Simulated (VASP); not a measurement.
Here is a VASP 6.6.1 calculation.

INCAR

```
ALGO = Normal
EDIFF = 1E-6
ENCUT = 520
GGA = PS
ISIF = 2
ISMEAR = 0
LASPH = T
LCHARG = F
LREAL = F
LWAVE = F
NBANDS = 36
NELM = 80
PREC = Accurate
SIGMA = 0.15
```

KPOINTS

```
k-points
0
Gamma
  10 10 10
```

The input POSCAR:

```
CoSi
1.0
    4.3858255225      0.0000000000      0.0000000000
    0.0000000000      4.3858255225      0.0000000000
    0.0000000000      0.0000000000      4.3858255225
Co Si
4 4
Direct
    0.1456446743      0.1456446743      0.1627452178
    0.3543553257      0.8543553257      0.6627452178
    0.6456446743      0.3543553257      0.8714558692
    0.8543553257      0.6456446743      0.3714558692
    0.8433288496      0.8433288496      0.8433288496
    0.6566711504      0.1566711504      0.3433288496
    0.3433288496      0.6566711504      0.1566711504
    0.1566711504      0.3433288496      0.6566711504
```

Potentials or basis: VASP PAW PBE potentials, release 64 (Co, Si).

The run is started by

```sh
$ cat potpaw_PBE.64/Co/POTCAR potpaw_PBE.64/Si/POTCAR > POTCAR
$ mpirun -np 1 vasp_std > vasp.out
```

Question: What does it give for the pressure?

Answer: 0.8 GPa.

Question: What does it give for the band gap on the k mesh?

Answer: Zero (bands 26 and 27 overlap by 0.22 eV).

Question: Predict the largest force.

Answer: 0.712 eV/Å.

Forces in eV/Å, atoms in the order of the input:
```
Co   0.008 -0.075 -0.633
Co  -0.008  0.075 -0.633
Co   0.035 -0.035 -0.688
Co  -0.035  0.035 -0.688
Si   0.162  0.187  0.668
Si  -0.162 -0.187  0.668
Si  -0.201  0.141  0.653
Si   0.201 -0.141  0.653
```

Caveat: the cell differs from its parent crystal (all Co atoms moved +0.075 Å, as atom 1 along Cartesian [0 0 1]); the PAW data sets were made with another functional, which shifts forces and pressure a little; the run has no spin polarisation. Spin polarisation is off, so any magnetic state and its effect on volume and gap are missing.

Timing: the PBEsol single point behind this (8 atoms in its input) needed 7 min (wall time) on one MPI rank of Intel Xeon 6975P-C (Granite Rapids). The host was shared with other jobs.
